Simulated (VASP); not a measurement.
Wanted: the native input for a VASP 6.6.1 run.

- Task: single point
- Functional: PBE
- Potentials or basis: VASP PAW PBE potentials, release 64 (Ge_d, Ti_sv, N)
- Cutoff: 520 eV
- k mesh: 2 × 2 × 2
- Occupations: methfessel-paxton, width 0.1 eV
- Spin: no spin polarisation
- Dipole correction: no
- Further INCAR settings: LREAL = Auto; ALGO = Normal; EDIFF = 1e-06; NBANDS = 152

The structure of Ti14GeN16 (a cell with a defect) lies in POSCAR:

```
Ti14GeN16
1.0
   -4.2465873400      4.2465873400      4.2465873400
    4.2465873400     -4.2465873400      4.2465873400
    4.2465873400      4.2465873400     -4.2465873400
Ge Ti N
1 14 16
Direct
    0.2303783800      0.4584535100      0.2285903200
   -0.0145968300      0.2424283600      0.7344399500
    0.0038664400      0.5032166800      0.4998432800
    0.0005453400      0.7529940800      0.2442265800
    0.2411618200      0.0048036700      0.7641285800
    0.2592858200      0.2427516900      0.5069781500
    0.2459496300      0.7527079800     -0.0015729600
    0.4868186400     -0.0287081200      0.4849508300
    0.5084837200      0.2424223900      0.2575055000
    0.5016866800      0.5032623500      0.0020580400
    0.5092679000      0.7530158100      0.7529519000
    0.7659050000      0.0047283000      0.2393170100
    0.7362697500      0.2427574600     -0.0160470800
    0.7613185200      0.5204102400      0.7595493100
    0.7547761200      0.7527257700      0.5072498500
    0.0007918700     -0.0007205500      0.4989822000
   -0.0044986800      0.2542229700      0.2591938100
    0.0000969600      0.5014122600     -0.0016985900
   -0.0004351400      0.7420805300      0.7430016900
    0.2547863100     -0.0020507500      0.2529974500
    0.2610394800      0.2543103800     -0.0062548100
    0.2493963600      0.4965078900      0.7476115000
    0.2457775000      0.7430576000      0.4977637100
    0.5007847500     -0.0007209200     -0.0010155300
    0.5010458300      0.2470683300      0.7464983500
    0.5036189200      0.5014118300      0.5018233000
    0.4995671600      0.7430331100      0.2439437900
    0.7454478200     -0.0020497300      0.7436566500
    0.7482757700      0.2470655200      0.4992675900
    0.7493815700      0.4965077100      0.2476046800
    0.7448461700      0.7421248600     -0.0022337400
```

One way to write it, as run:

INCAR

```
SYSTEM = Ti14GeN16
PREC = Accurate ; ENCUT = 520
EDIFF = 1E-6 ; ISMEAR = 1
SIGMA = 0.1 ; LREAL = Auto
LASPH = .TRUE. ; NELM = 120
ALGO = Normal ; ISIF = 2
LWAVE = .FALSE. ; LCHARG = .FALSE.
GGA = PE ; NBANDS = 152
GGA_COMPAT = .FALSE.
```

KPOINTS

```
Automatic mesh
0
G
  2 2 2
  0 0 0
```

Potentials or basis: VASP PAW PBE potentials, release 64 (Ge_d, Ti_sv, N).

Run with:

```sh
$ cat potpaw_PBE.64/Ge_d/POTCAR potpaw_PBE.64/Ti_sv/POTCAR potpaw_PBE.64/N/POTCAR > POTCAR
$ mpirun -np 1 vasp_std > vasp.out
```

It gave:

```json
{
 "Pressure": "1.3 GPa",
 "Largest force": "1.432 eV/Å",
 "Band gap on the k mesh": "zero (filled and empty bands touch)"
}
```

Caveat: the k points lie up to 0.52 Å⁻¹ apart.

Wall time 21 min on 1 thread of Intel(R) Xeon(R) Platinum 8259CL CPU @ 2.50GHz (Skylake/Cascade Lake), with other jobs on the host, peak memory 0.57 GiB.
